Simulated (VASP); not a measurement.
Here is a VASP 6.6.1 calculation.

Contents of INCAR:

```
SYSTEM = Nb3In
PREC = Accurate ; ENCUT = 400
EDIFF = 1E-6 ; ISMEAR = -1
SIGMA = 0.05 ; LREAL = .FALSE.
LASPH = .TRUE. ; NELM = 120
ALGO = Normal ; ISIF = 2
LWAVE = .FALSE. ; LCHARG = .FALSE.
GGA = PS ; NBANDS = 62
GGA_COMPAT = .FALSE.
```

Contents of KPOINTS:

```
Automatic mesh
0
G
  3 3 3
  0 0 0
```

The input POSCAR:

```
Nb3In
1.0
    5.8999750000     -0.1411390000     -0.4361260000
   -0.2999490000      4.6402220000     -0.3327390000
    0.6130290000     -0.5295720000      5.9248010000
Nb In
6 2
Direct
    0.6980776831      0.8879504721      0.4294984051
    0.9899650801      0.4405295011      0.4619164182
    0.5524847871      0.9305016075      0.8833017606
    0.5674725690      0.4286799948      0.6897963483
    0.1716745049      0.7207907502      0.0937854130
    0.2124498169      0.9517894797      0.5718533616
    0.9747634028      0.1757122368      0.9747336624
    0.4063084040      0.3085367228      0.2446880257
```

Potentials or basis: VASP PAW PBE potentials, release 64 (Nb_sv, In_d).

The run is started by

```sh
$ cat potpaw_PBE.64/Nb_sv/POTCAR potpaw_PBE.64/In_d/POTCAR > POTCAR
$ mpirun -np 1 vasp_std > vasp.out
```

What does it give for the band gap on the k mesh?

Zero (bands 52 and 53 overlap by 0.16 eV).

Estimate the largest force.

1.459 eV/Å.

Estimate the pressure.

0.2 GPa.

Stress tensor (GPa, compression positive):
```
-1.64  1.35 -0.21
 1.35  4.95  2.15
-0.21  2.15 -2.56
```

Caveat: the k points lie up to 0.46 Å⁻¹ apart; the PAW data sets were made with another functional, which shifts forces and pressure a little; spin-orbit coupling is left out, which moves the levels of the heavy elements.

Cost: the PBEsol single point behind this (8 atoms in its input) took 97 s of wall time on one MPI rank of Intel Xeon 8481C. The host was shared with other jobs.
